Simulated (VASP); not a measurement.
# Al5Co3Ni2 (P1) in VASP: relaxation of cell and atoms with PBE

Aim: the relaxation of cell and atoms of Al5Co3Ni2 with PBE.

Everything below comes from runs of VASP 6.6.1. Logs are shortened: lines on timing, memory, paths and dates and some standing lists are left out, and cuts for length are marked.

## (1) The cell of the first run

The typed cell holds 10 atoms: a = 2.844 Å, b = 2.904 Å, c = 14.908 Å, α = 91.42°, β = 89.39°, γ = 88.12°.

## (2) Relaxation of cell and atoms, PBE

File INCAR:

```
SYSTEM = Al5Co3Ni2
PREC = Accurate ; ENCUT = 600
EDIFF = 1E-7 ; ISMEAR = 0
SIGMA = 0.2 ; LREAL = .FALSE.
LASPH = .TRUE. ; NELM = 100
ALGO = Fast ; ISIF = 3
LWAVE = .FALSE. ; LCHARG = .FALSE.
GGA = PE ; IBRION = 2
NSW = 80 ; EDIFFG = -0.025
```

File KPOINTS:

```
Automatic mesh
0
G
  8 8 2
  0 0 0
```

File POSCAR:

```
Al5Co3Ni2
1.0
    2.8438260849      0.0472199404      0.0156301943
    0.0472199404      2.9038660493     -0.0361809569
    0.0801009450     -0.1854186061     14.9063905232
Al Co Ni
5 3 2
Direct
    0.5018952725      0.5147004722      0.0042107228
    0.5364229360      0.4832339541      0.2098827426
    0.4779430992      0.5132869947      0.4041744344
    0.4521545843      0.4823766452      0.6002272961
    0.5166145445      0.4697411474      0.7940598335
    0.0081394137      0.0199768241      0.3015661058
    0.0052810456     -0.0146883069      0.6968717832
   -0.0091485564      0.0038494426      0.4946249743
   -0.0014741197      0.0070348750      0.8970914462
    0.0121717802      0.0204879517      0.0972906612
```

Potentials or basis: VASP PAW PBE potentials, release 64 (Al, Co, Ni).

On the command line:

```sh
cat potpaw_PBE.64/Al/POTCAR potpaw_PBE.64/Co/POTCAR potpaw_PBE.64/Ni/POTCAR > POTCAR
mpirun -np 1 vasp_std > vasp.out
```

OUTCAR:

```text
SYSTEM = Al5Co3Ni2
   PREC = Accurate
   ENCUT = 600
   EDIFF = 1E-7
   ISMEAR = 0
   LREAL = .FALSE.
   LASPH = .TRUE.
   NELM = 100
   ISIF = 3
   GGA = PE
   IBRION = 2
   NSW = 80
   EDIFFG = -0.025

 ion  position               nearest neighbor table
   1  0.502  0.515  0.004-  10 2.40  10 2.47  10 2.47  10 2.50   9 2.53   9 2.58   9 2.61   9 2.62
                             2 3.07   5 3.13
   2  0.536  0.483  0.210-   6 2.34   6 2.47   6 2.48  10 2.48   6 2.50  10 2.63  10 2.70  10 2.74
                             3 2.90   1 3.07
   3  0.478  0.513  0.404-   8 2.35   8 2.46   8 2.47   8 2.48   6 2.50   6 2.51   6 2.52   6 2.64
                             2 2.90   4 2.93
   4  0.452  0.482  0.600-   7 2.36   7 2.44   8 2.49   8 2.54   8 2.55   7 2.58   7 2.60   8 2.71
                             5 2.90   3 2.93
   5  0.517  0.470  0.794-   7 2.40   9 2.46   7 2.50   7 2.54   7 2.54   9 2.55   9 2.58   9 2.60
                             4 2.90   1 3.13
   6  0.008  0.020  0.302-   2 2.34   2 2.47   2 2.48   3 2.50   2 2.50   3 2.51   3 2.52   3 2.64
                             8 2.88  10 3.05
   7  0.005  0.985  0.697-   4 2.36   5 2.40   4 2.44   5 2.50   5 2.54   5 2.54   4 2.58   4 2.60
                             9 2.98   8 3.02
   8  0.991  0.004  0.495-   3 2.35   3 2.46   3 2.47   3 2.48   4 2.49   4 2.54   4 2.55   4 2.71
                             6 2.88   7 3.02
   9  0.999  0.007  0.897-   5 2.46   1 2.53   5 2.55   5 2.58   1 2.58   5 2.60   1 2.61   1 2.62
                             7 2.98  10 2.98
  10  0.012  0.020  0.097-   1 2.40   1 2.47   1 2.47   2 2.48   1 2.50   2 2.63   2 2.70   2 2.74
                             9 2.98   6 3.05

  LATTYP: Found a triclinic cell.
 ALAT       =     2.9044753083
 B/A-ratio  =     5.5546105655
 C/A-ratio  =     0.9792684501
 COS(alpha) =     0.0019537695
 COS(beta)  =     0.0327850559
 COS(gamma) =     0.3829807672

  Lattice vectors:

 A1 = (  -0.0472199404,  -2.9038660493,   0.0361809569)
 A2 = (  -0.0143389358,  -5.9931507047,  14.9787524370)
 A3 = (  -2.8438260849,  -0.0472199404,  -0.0156301943)

Analysis of symmetry for initial positions (statically):
=====================================================================
 Subroutine PRICEL returns:
 Original cell was already a primitive cell.

 Routine SETGRP: Setting up the symmetry group for a
 triclinic supercell.

 Subroutine GETGRP returns: Found  1 space group operations
 (whereof  1 operations were pure point group operations)
 out of a pool of  2 trial point group operations.

The static configuration has the point symmetry C_1 .

Analysis of symmetry for dynamics (positions and initial velocities):
=====================================================================
 Subroutine PRICEL returns:
 Original cell was already a primitive cell.

 Routine SETGRP: Setting up the symmetry group for a
 triclinic supercell.

 Subroutine GETGRP returns: Found  1 space group operations
 (whereof  1 operations were pure point group operations)
 out of a pool of  2 trial point group operations.

The dynamic configuration has the point symmetry C_1 .

 Subroutine INISYM returns: Found  1 space group operations
 (whereof  1 operations are pure point group operations),
 and found     1 'primitive' translations

----------------------------------------------------------------------------------------

                                     Primitive cell

  volume of cell :     123.0421

  direct lattice vectors                    reciprocal lattice vectors
     2.843826085  0.047219940  0.015630194     0.351745103 -0.005744189 -0.001961588
     0.047219940  2.903866049 -0.036180957    -0.005744189  0.344515687  0.004316252
     0.080100945 -0.185418606 14.906390523    -0.000382767  0.000842235  0.067097855

  length of vectors
     2.844261034  2.904475308 14.907758874     0.351797472  0.344590604  0.067104232

  position of ions in fractional coordinates (direct lattice)
     0.501895273  0.514700472  0.004210723
     0.536422936  0.483233954  0.209882743
     0.477943099  0.513286995  0.404174434
     0.452154584  0.482376645  0.600227296
     0.516614545  0.469741147  0.794059834
     0.008139414  0.019976824  0.301566106
     0.005281046  0.985311693  0.696871783
     0.990851444  0.003849443  0.494624974
     0.998525880  0.007034875  0.897091446
     0.012171780  0.020487952  0.097290661

  ion indices of the primitive-cell ions
   primitive index   ion index
                 1           1
                 2           2
                 3           3
                 4           4
                 5           5
                 6           6
                 7           7
                 8           8
                 9           9
                10          10

----------------------------------------------------------------------------------------

 KPOINTS: Automatic mesh

Automatic generation of k-mesh.
 Grid dimensions read from file:
 generate k-points for:    8    8    2

 Generating k-lattice:

  Cartesian coordinates                     Fractional coordinates (reciprocal lattice)
     0.043968138 -0.000718024 -0.000245198     0.125000000  0.000000000  0.000000000
    -0.000718024  0.043064461  0.000539531    -0.000000000  0.125000000  0.000000000
    -0.000191384  0.000421118  0.033548927     0.000000000  0.000000000  0.500000000

  Length of vectors
     0.043974684  0.043073825  0.033552116

  Shift w.r.t. Gamma in fractional coordinates (k-lattice)
     0.000000000  0.000000000  0.000000000

 Subroutine IBZKPT returns following result:
 ===========================================

 Found     68 irreducible k-points:

 Following reciprocal coordinates:
            Coordinates               Weight
  0.000000  0.000000  0.000000      1.000000
  0.125000  0.000000  0.000000      2.000000
  0.250000  0.000000  0.000000      2.000000
  0.375000  0.000000  0.000000      2.000000
  0.500000  0.000000  0.000000      1.000000
 -0.000000  0.125000  0.000000      2.000000
[... 16 lines left out ...]
  0.125000  0.375000 -0.000000      2.000000
  0.250000  0.375000 -0.000000      2.000000
 [... further k-points ...]
   k-points           NKPTS =     68   k-points in BZ     NKDIM =     68   number of bands    NBANDS=     37
   number of dos      NEDOS =    301   number of ions     NIONS =     10
   total plane-waves  NPLWV =  69120
   dimension x,y,z NGX =    24 NGY =   24 NGZ =  120
   dimension x,y,z NGXF=    48 NGYF=   48 NGZF=  240
   ions per type =               5   3   2
   NGX,Y,Z   is equivalent  to a cutoff of  14.03, 13.74, 13.38 a.u.
   NGXF,Y,Z  is equivalent  to a cutoff of  28.06, 27.47, 26.76 a.u.
 SYSTEM =  Al5Co3Ni2
   PREC   = accura    normal or accurate (medium, high low for compatibility)
   ISTART =      0    job   : 0-new  1-cont  2-samecut
   ICHARG =      2    charge: 1-file 2-atom 10-const
   ISPIN  =      1    spin polarized calculation?
   LNONCOLLINEAR =      F non collinear calculations
   LSORBIT =      F    spin-orbit coupling
   LASPH  =      T    aspherical Exc in radial PAW
   ENCUT  =  600.0 eV  44.10 Ry    6.64 a.u.   5.68  5.80 29.77*2*pi/ulx,y,z
   NELM   =    100;   NELMIN=  2; NELMDL= -5     # of ELM steps
   EDIFF  = 0.1E-06   stopping-criterion for ELM
   LREAL  =      F    real-space projection
   EDIFFG = -.3E-01   stopping-criterion for IOM
   NSW    =     80    number of steps for IOM
   IBRION =      2    ionic relax: 0-MD 1-quasi-New 2-CG
   NFREE  =      1    steps in history (QN), initial steepest desc. (CG)
   ISIF   =      3    stress and relaxation
   ISYM   =      2    0-nonsym 1-usesym 2-fastsym
   POTIM  = 0.5000    time-step for ionic-motion
   TEBEG  =    0.0;   TEEND  =   0.0 temperature during run
   PSTRESS=    0.0 pullay stress
   NELECT =      62.0000    total number of electrons
   NUPDOWN=      -1.0000    fix difference up-down
   EMIN   =  10.00;   EMAX   =-10.00  energy-range for DOS
   EFERMI =   0.00;   METHOD = LEGACY
   ISMEAR =     0;   SIGMA  =   0.20  broadening in eV -4-tet -1-fermi 0-gaus
   EFERMI_NEDOS =   21; number of points for ismear=-14 and -15
   IALGO  =     68    algorithm
   IMIX   =      4    mixing-type and parameters
     AMIX     =   0.40;   BMIX     =  1.00
     AMIX_MAG =   1.60;   BMIX_MAG =  1.00
  volume/ion in A,a.u.               =      12.30        83.03
  Fermi-wavevector in a.u.,A,eV,Ry     =   1.302729  2.461801 23.090495  1.697103
  Thomas-Fermi vector in A             =   2.433778
   LORBIT       =      0    0 simple, 1 ext, 2 COOP (PROOUT), +10 PAW based schemes
   GGA     = PE    functional components
   LHFCALC =     F    Hartree Fock is set to
   AEXX    =    0.0000 exact exchange contribution
   IVDW    =     0    specifies the selected vdW correction
   LEPSILON=     F    determine dielectric tensor
   LRPA    =     F    only Hartree local field effects (RPA)
 conjugate gradient relaxation of ions
 non-spin polarized calculation
 RMM-DIIS sequential band-by-band and
 Gauss-broadening in eV      SIGMA  =   0.20
  energy-cutoff  :      600.00
  volume of cell :      123.04
 maximum number of plane-waves:      4131
   NGX = 11   NGY = 11   NGZ = 59

--------------------------------------- Ionic step        1  -------------------------------------------

 number of electron      62.0000015 magnetization

 Free energy of the ion-electron system (eV)
  ---------------------------------------------------
  ext. energy  EPLUGINS =         0.00000000
  ---------------------------------------------------
  free energy    TOTEN  =       -56.52253504 eV

  energy without entropy =      -56.40520475  energy(sigma->0) =      -56.46386990

 E-fermi :   9.6813     XC(G=0): -11.9394

 val. band max:        9.6712463068   @ k =   0.5000   0.0000   0.0000
 cond. band min:       9.6820762609   @ k =   0.3750   0.5000  -0.0000
 fundamental gap:      0.0108299541
 Fermi energy:         9.6813093097

 k-point     1 :       0.0000    0.0000    0.0000
  band No.  band energies     occupation
      1      -1.0458      2.00000
      2      -0.3727      2.00000
      3      -0.3520      2.00000
      4       1.5186      2.00000
      5       1.6933      2.00000
      6       4.4908      2.00000
[... 1076 lines left out ...]
  FREE ENERGIE OF THE ION-ELECTRON SYSTEM (eV)
  ---------------------------------------------------
  free  energy   TOTEN  =       -56.8852215017 eV

  energy  without entropy=      -56.7796285543  energy(sigma->0) =      -56.83242503

[... ionic steps 4 to 13 ...]

--------------------------------------- Ionic step       14  -------------------------------------------

 number of electron      61.9999993 magnetization

------------------------ aborting loop because EDIFF is reached ----------------------------------------

  FORCE on cell =-STRESS in cart. coord.  units (eV):
  Direction    XX          YY          ZZ          XY          YZ          ZX
  --------------------------------------------------------------------------------------
  -------------------------------------------------------------------------------------
  Total        0.0747303      0.0021997      0.0218862     -0.0265882      0.0138454     -0.0034160
  in kB        1.0136375      0.0298367      0.2968633     -0.3606402      0.1877988     -0.0463347
  external PRESSURE =       0.4467791 kB  Pullay stress =       0.0000000 kB
[... 73 lines left out ...]
  energy  without entropy=      -56.9124866056  energy(sigma->0) =      -56.96708352

--------------------------------------- Ionic step       16  -------------------------------------------

 number of electron      61.9999993 magnetization

 Free energy of the ion-electron system (eV)
  ---------------------------------------------------
  ext. energy  EPLUGINS =         0.00000000
  ---------------------------------------------------
  free energy    TOTEN  =       -57.02190766 eV

  energy without entropy =      -56.91226463  energy(sigma->0) =      -56.96708615

 E-fermi :  10.1947     XC(G=0): -12.1348

 val. band max:       10.1873903687   @ k =   0.5000   0.3750   0.5000
 cond. band min:      10.1967664376   @ k =   0.3750   0.5000  -0.0000
 fundamental gap:      0.0093760688
 Fermi energy:        10.1946834401

 k-point     1 :       0.0000    0.0000    0.0000
  band No.  band energies     occupation
      1      -0.8057      2.00000
      2      -0.0913      2.00000
      3      -0.0868      2.00000
      4       1.9517      2.00000
      5       1.9655      2.00000
      6       4.8967      2.00000
[... 988 lines left out ...]
  FREE ENERGIE OF THE ION-ELECTRON SYSTEM (eV)
  ---------------------------------------------------
  free  energy   TOTEN  =       -57.0219076623 eV

  energy  without entropy=      -56.9122646297  energy(sigma->0) =      -56.96708615

 reached required accuracy - stopping structural energy minimisation
```

Wall time 80 min (1 thread of Intel Xeon Platinum 8259CL at 2.50GHz (Skylake/Cascade Lake), shared host); peak memory 0.52 GiB.

Results:

| Item | Value |
| --- | --- |
| Free energy | -57.0219 eV |
| Relaxed volume | 11.83 Å³/atom |
| Relaxed cell | a = 2.847 Å, b = 2.848 Å, c = 14.589 Å, α = 89.99°, β = 90.00°, γ = 90.01° |
| Space group after relaxing (to 0.1 Å) | P4/mmm (No. 123) |
| Energy gained by relaxing | 49.9 meV/atom |
| Ionic steps | 16 |
| Pressure after relaxing | -0.2 GPa |
| Largest force after relaxing | 0.011 eV/Å |
| Band gap on the k mesh | zero (bands 31 and 32 overlap by 1.10 eV) |

Forces in eV/Å, atoms in the order of the input:
```
Al  -0.004  0.004  0.007
Al   0.004 -0.004 -0.002
Al   0.000 -0.004 -0.010
Al  -0.001  0.003 -0.007
Al   0.008 -0.007 -0.002
Co   0.000  0.003  0.003
Co  -0.004  0.002  0.003
Co  -0.001  0.003  0.010
Ni   0.003  0.005 -0.009
Ni  -0.005 -0.004  0.007
```

Step by step:
```
step  energy change (eV)  largest force (eV/Å)  pressure (GPa)  volume (Å³)
   1              0.0000                1.0941           -4.70       123.04
   2             -0.3588                0.7591            2.70       116.69
   3             -0.3627                0.7086            3.79       115.93
   4             -0.4606                0.2380           -0.58       118.64
   5             -0.4606                0.2428           -0.45       118.56
   6             -0.4807                0.1922           -0.10       118.27
   7             -0.4852                0.1779            0.17       118.07
   8             -0.4912                0.0992           -0.11       118.24
   9             -0.4934                0.0792           -0.41       118.45
  10             -0.4951                0.0603            0.49       117.82
  11             -0.4952                0.0608            0.36       117.91
  12             -0.4974                0.0514            0.10       118.08
  13             -0.4978                0.0575           -0.10       118.21
  14             -0.4990                0.0365            0.04       118.12
  15             -0.4991                0.0297            0.11       118.07
  16             -0.4994                0.0110           -0.21       118.29
```

Final structure:
```
Al Co Ni
1.0
     2.84696    0.00012    0.00013
    -0.00054    2.84798    0.00002
    -0.00057    0.00133   14.58914
Al Co Ni
5 3 2
Direct
  0.50021 0.49978 0.99994
  0.50000 0.50044 0.20407
  0.50011 0.50016 0.40146
  0.50008 0.49972 0.59865
  0.49944 0.50010 0.79595
  0.00007 0.00014 0.30311
  0.99995 0.99983 0.69688
  0.00013 0.99981 0.49997
  0.99964 0.99963 0.89709
  0.00037 0.00040 0.10289
```

Levels at points of the mesh, in eV from the Fermi level:
| k point | band 28 | band 29 | band 30 | band 31 | band 32 | band 33 | band 34 | band 35 |
| --- | --- | --- | --- | --- | --- | --- | --- | --- |
| (0.00, 0.00, 0.00) | -0.75 | -0.71 | -0.68 | -0.48 | 0.19 | 1.84 | 1.84 | 5.24 |
| (0.50, 0.00, 0.00) | -1.27 | -1.02 | -0.76 | -0.75 | -0.57 | -0.04 | 0.14 | 0.24 |
| (0.00, 0.50, 0.00) | -1.27 | -1.02 | -0.76 | -0.75 | -0.57 | -0.04 | 0.14 | 0.23 |
| (0.50, 0.50, 0.00) | -0.43 | -0.17 | -0.15 | -0.14 | 1.60 | 1.60 | 1.66 | 1.67 |
| (0.00, 0.00, 0.50) | -0.75 | -0.71 | -0.67 | -0.47 | 0.52 | 0.57 | 3.63 | 4.01 |
| (0.50, 0.00, 0.50) | -1.29 | -1.00 | -0.78 | -0.77 | -0.56 | -0.06 | 0.16 | 0.23 |
| (0.00, 0.50, 0.50) | -1.29 | -1.00 | -0.78 | -0.77 | -0.56 | -0.06 | 0.16 | 0.23 |
| (0.50, 0.50, 0.50) | -0.15 | -0.14 | 0.52 | 0.53 | 0.58 | 0.58 | 1.82 | 2.17 |

Caveat: the run has no spin polarisation. Spin polarisation is off, so any magnetic state and its effect on volume and gap are missing.
